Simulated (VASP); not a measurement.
# Se (P3_221) in VASP: notebook, part 3 of 4

VASP 6.6.1.

### 4 Electric field gradients, LDA (25.47 Å³/atom)

This run uses another cell than the first one, of 25.47 Å³/atom.

INCAR

```
SYSTEM = Se
PREC = Accurate
ENCUT = 520
EDIFF = 1E-8
ISMEAR = -1
SIGMA = 0.03
LREAL = .FALSE.
LASPH = .TRUE.
NELM = 80
ALGO = Normal
ISIF = 2
LWAVE = .FALSE.
LCHARG = .FALSE.
GGA = CA
LEFG = .TRUE.
NBANDS = 16
```

KPOINTS

```
Automatic mesh
0
G
  8 8 6
  0 0 0
```

POSCAR

```
Se
1.0
    4.2662637173      0.0000000000      0.0000000000
   -2.1331318586      3.6946927584      0.0000000000
    0.0000000000      0.0000000000      4.8484124658
Se
3
Direct
    0.2170000000      0.0000000000      0.1666666667
    0.0000000000      0.2170000000      0.8333333333
    0.7830000000      0.7830000000      0.5000000000
```

Potentials or basis: VASP PAW LDA potentials, release 64 (Se).

Started as:

```bash
> cat potpaw_LDA.64/Se/POTCAR > POTCAR
> mpirun -np 1 vasp_std > vasp.out
```

OUTCAR:

```text
SYSTEM = Se
   PREC = Accurate
   ENCUT = 520
   EDIFF = 1E-8
   ISMEAR = -1
   LREAL = .FALSE.
   LASPH = .TRUE.
   NELM = 80
   ISIF = 2
   GGA = CA

 ion  position               nearest neighbor table
   1  0.217  0.000  0.167-   3 2.28   2 2.28
   2  0.000  0.217  0.833-   3 2.28   1 2.28
   3  0.783  0.783  0.500-   2 2.28   1 2.28

  LATTYP: Found a hexagonal cell.
 ALAT       =     4.2662637173
 C/A-ratio  =     1.1364539998

  Lattice vectors:

 A1 = (   4.2662637173,   0.0000000000,   0.0000000000)
 A2 = (  -2.1331318586,   3.6946927584,   0.0000000000)
 A3 = (   0.0000000000,   0.0000000000,   4.8484124658)

Analysis of symmetry for initial positions (statically):
=====================================================================
 Subroutine PRICEL returns:
 Original cell was already a primitive cell.

 Routine SETGRP: Setting up the symmetry group for a
 hexagonal supercell.

 Subroutine GETGRP returns: Found  6 space group operations
 (whereof  2 operations were pure point group operations)
 out of a pool of 24 trial point group operations.

The static configuration has the point symmetry C_2 .
 The point group associated with its full space group is D_3 .

Analysis of symmetry for dynamics (positions and initial velocities):
=====================================================================
 Subroutine PRICEL returns:
 Original cell was already a primitive cell.

 Routine SETGRP: Setting up the symmetry group for a
 hexagonal supercell.

 Subroutine GETGRP returns: Found  6 space group operations
 (whereof  2 operations were pure point group operations)
 out of a pool of 24 trial point group operations.

The dynamic configuration has the point symmetry C_2 .
 The point group associated with its full space group is D_3 .

 Subroutine INISYM returns: Found  6 space group operations
 (whereof  2 operations are pure point group operations),
 and found     1 'primitive' translations

----------------------------------------------------------------------------------------

                                     Primitive cell

  volume of cell :      76.4233

  direct lattice vectors                    reciprocal lattice vectors
     4.266263717  0.000000000  0.000000000     0.234397137  0.135329250  0.000000000
    -2.133131859  3.694692758  0.000000000     0.000000000  0.270658500  0.000000000
     0.000000000  0.000000000  4.848412466     0.000000000  0.000000000  0.206253079

  length of vectors
     4.266263717  4.266263717  4.848412466     0.270658500  0.270658500  0.206253079

  position of ions in fractional coordinates (direct lattice)
     0.217000000  0.000000000  0.166666667
     1.000000000  0.217000000  0.833333333
     0.783000000  0.783000000  0.500000000

  ion indices of the primitive-cell ions
   primitive index   ion index
                 1           1
                 2           2
                 3           3

[... 79 lines left out ...]
   POTIM  = 0.5000    time-step for ionic-motion
   TEBEG  =    0.0;   TEEND  =   0.0 temperature during run
   PSTRESS=    0.0 pullay stress
   NELECT =      18.0000    total number of electrons
   NUPDOWN=      -1.0000    fix difference up-down
   EMIN   =  10.00;   EMAX   =-10.00  energy-range for DOS
   EFERMI =   0.00;   METHOD = LEGACY
   ISMEAR =    -1;   SIGMA  =   0.03  broadening in eV -4-tet -1-fermi 0-gaus
   EFERMI_NEDOS =   21; number of points for ismear=-14 and -15
   IALGO  =     38    algorithm
   IMIX   =      4    mixing-type and parameters
     AMIX     =   0.40;   BMIX     =  1.00
     AMIX_MAG =   1.60;   BMIX_MAG =  1.00
  volume/ion in A,a.u.               =      25.47       171.91
  Fermi-wavevector in a.u.,A,eV,Ry     =   1.011014  1.910539 13.907184  1.022149
  Thomas-Fermi vector in A             =   2.144038
   LORBIT       =      0    0 simple, 1 ext, 2 COOP (PROOUT), +10 PAW based schemes
   GGA     = CA    functional components
   LHFCALC =     F    Hartree Fock is set to
   AEXX    =    0.0000 exact exchange contribution
   IVDW    =     0    specifies the selected vdW correction
   LEPSILON=     F    determine dielectric tensor
   LRPA    =     F    only Hartree local field effects (RPA)
 non-spin polarized calculation
  energy-cutoff  :      520.00
  volume of cell :       76.42
 maximum number of plane-waves:      2072
   NGX = 15   NGY = 15   NGZ = 19

 number of electron      17.9999999 magnetization

 Free energy of the ion-electron system (eV)
  ---------------------------------------------------
  ext. energy  EPLUGINS =         0.00000000
  ---------------------------------------------------
  free energy    TOTEN  =       -12.14259687 eV

  energy without entropy =      -12.14259687  energy(sigma->0) =      -12.14259687

 E-fermi :   3.9708     XC(G=0):  -9.4358

 val. band max:        3.4373319115   @ k =   0.5000  -0.0000   0.5000
 cond. band min:       4.5147584736   @ k =   0.3750   0.2500   0.5000
 fundamental gap:      1.0774265620
 Fermi energy:         3.9707930703

 k-point     1 :       0.0000    0.0000    0.0000
  band No.  band energies     occupation
      1     -13.3096      2.00000
      2      -8.6469      2.00000
      3      -8.6469      2.00000
      4      -0.7654      2.00000
      5      -0.7654      2.00000
      6      -0.7216      2.00000
[... 433 lines left out ...]
      3      -7.9576      2.00000
      4      -2.4308      2.00000
      5      -2.0754      2.00000
      6      -0.2578      2.00000
[... 8 lines left out ...]
     15      12.0166      0.00000
     16      12.9603      0.00000

 [... further k-points ...]

------------------------ aborting loop because EDIFF is reached ----------------------------------------

  FORCE on cell =-STRESS in cart. coord.  units (eV):
  Direction    XX          YY          ZZ          XY          YZ          ZX
  --------------------------------------------------------------------------------------
  -------------------------------------------------------------------------------------
  Total        2.0921960      2.0921960      4.6182806      0.0000000      0.0000000      0.0000000
  in kB       43.8618918     43.8618918     96.8200527      0.0000000      0.0000000      0.0000000
  external PRESSURE =      61.5146121 kB  Pullay stress =       0.0000000 kB

 VOLUME and BASIS-vectors are now :
 -----------------------------------------------------------------------------
  energy-cutoff  :      520.00
  volume of cell :       76.42
      direct lattice vectors                 reciprocal lattice vectors
     4.266263717  0.000000000  0.000000000     0.234397137  0.135329250  0.000000000
    -2.133131859  3.694692758  0.000000000     0.000000000  0.270658500  0.000000000
     0.000000000  0.000000000  4.848412466     0.000000000  0.000000000  0.206253079

 POSITION                                       TOTAL-FORCE (eV/Angst)
 -----------------------------------------------------------------------------------
      0.92578      0.00000      0.80807         1.795408     -0.000000     -0.000000
     -0.46289      0.80175      4.04034        -0.897704      1.554869      0.000000
      1.67024      2.89294      2.42421        -0.897704     -1.554869     -0.000000
 -----------------------------------------------------------------------------------
    total drift:                                0.000000      0.000000     -0.000000

  FREE ENERGIE OF THE ION-ELECTRON SYSTEM (eV)
  ---------------------------------------------------
  free  energy   TOTEN  =       -12.1425968702 eV

  energy  without entropy=      -12.1425968697  energy(sigma->0) =      -12.14259687

 Electric field gradients (V/A^2)
---------------------------------------------------------------------
 ion       V_xx      V_yy      V_zz      V_xy      V_xz      V_yz
---------------------------------------------------------------------
   1     137.050  -327.073   190.023    -0.000     0.000  -304.100
   2    -211.042    21.019   190.023  -200.971   263.358   152.050
   3    -211.042    21.019   190.023   200.971  -263.358   152.050
---------------------------------------------------------------------

 Electric field gradients after diagonalization (V/A^2)
 (convention: |V_zz| > |V_xx| > |V_yy|)
----------------------------------------------------------------------
 ion       V_xx      V_yy      V_zz     asymmetry (V_yy - V_xx)/ V_zz
----------------------------------------------------------------------
   1     330.629   137.050  -467.679       0.414
   2     330.629   137.050  -467.679       0.414
   3     330.629   137.049  -467.679       0.414
----------------------------------------------------------------------

           NMR quadrupolar parameters

 Cq : quadrupolar parameter    Cq=e*Q*V_zz/h
 eta: asymmetry parameters     (V_yy - V_xx)/ V_zz
 Q  : nuclear electric quadrupole moment in mb (millibarn)
----------------------------------------------------------------------
 ion       Cq(MHz)       eta       Q (mb)
----------------------------------------------------------------------
   1      -1.131       0.414       1.000
   2      -1.131       0.414       1.000
   3      -1.131       0.414       1.000
----------------------------------------------------------------------
```

stdout:

```text
POSCAR found type information on POSCAR Se
 POSCAR found :  1 types and       3 ions
 scaLAPACK will be used
 LDA part: xc-table for (Slater(with rela. corr.)+CA(PZ))
 , standard interpolation
 POSCAR, INCAR and KPOINTS ok, starting setup
 FFT: planning ... GRIDC
 FFT: planning ... GRID_SOFT
 FFT: planning ... GRID
 WAVECAR not read
 entering main loop
ion   1

ion   2
     0.0000499     2.9638889    -2.1324812    -2.2376349    -3.6935658     1.7112021
     0.0000687     2.9638889    -2.1324812    -2.2376349    -3.6935658     1.7112021
     0.0000946     2.9638889    -2.1324812    -2.2376349    -3.6935658     1.7112020
     0.0001302     2.9638888    -2.1324811    -2.2376349    -3.6935657     1.7112020

     0.0000499   183.7534082  -138.8506545  -150.2090384  -240.4963883   106.0900797
     0.0000687   183.7489448  -138.8472727  -150.2053902  -240.4905307   106.0875027
     0.0000946   183.7417097  -138.8417910  -150.1994778  -240.4810362   106.0833255
     0.0001302   183.7300401  -138.8329501  -150.1899435  -240.4657233   106.0765881

ion   3
     0.0000499    -2.9638889    -2.1324812    -2.2376349     3.6935658     1.7112021
     0.0000687    -2.9638889    -2.1324812    -2.2376349     3.6935658     1.7112021
     0.0000946    -2.9638889    -2.1324812    -2.2376349     3.6935658     1.7112020
     0.0001302    -2.9638888    -2.1324811    -2.2376349     3.6935657     1.7112020

     0.0000499  -183.7534082  -138.8506545  -150.2090384   240.4963883   106.0900797
     0.0000687  -183.7489447  -138.8472727  -150.2053902   240.4905307   106.0875027
     0.0000946  -183.7417096  -138.8417910  -150.1994778   240.4810362   106.0833255
     0.0001302  -183.7300401  -138.8329501  -150.1899435   240.4657233   106.0765881
```

Run time: 26 s. Hardware: 1 thread of Intel Xeon 8481C, shared host; peak memory 0.18 GiB.

Results:

```
Free energy                             : -12.1426 eV
Pressure                                : 6.2 GPa
Largest force                           : 1.795 eV/Å
Band gap on the k mesh                  : 1.08 eV (least direct gap 1.14 eV)
Largest electric field gradient by atom : Se -467.7 V/Å²
```

Forces in eV/Å, atoms in the order of the input:
```
Se   1.795  0.000  0.000
Se  -0.898  1.555  0.000
Se  -0.898 -1.555  0.000
```

Stress tensor (GPa, compression positive):
```
4.39 0.00 0.00
0.00 4.39 0.00
0.00 0.00 9.68
```

Levels at points of the mesh, in eV from the valence-band top:
```csv
k point,band 6,band 7,band 8,band 9,band 10,band 11,band 12,band 13
"(0.00, 0.00, 0.00)",-4.16,-2.46,-2.46,-0.49,2.04,2.04,2.36,5.85
"(0.50, 0.00, 0.00)",-3.80,-3.24,-2.16,-1.20,1.99,2.58,4.56,5.00
"(0.00, 0.00, 0.50)",-3.74,-1.82,-1.82,-1.38,1.18,1.24,1.24,5.79
"(0.50, 0.00, 0.50)",-4.70,-2.15,-1.65,0.00,1.54,2.76,3.23,6.02
```

Electric field gradients, principal values (V/Å²):
```csv
atom,least,middle,greatest (by size)
1 Se,137.050,330.629,-467.679
2 Se,137.050,330.629,-467.679
3 Se,137.049,330.629,-467.679
```

Caveat: the stress differs along the axes, from 4 to 10 GPa; without QUAD_EFG the Cq values of the log hold for a quadrupole moment of 1 mb, not for the nuclei; forces of over 1 eV/Å act on the atoms, so gaps and moduli don't describe the material at rest. A k mesh can miss the band edges.

(Continued in part 4 of 4.)
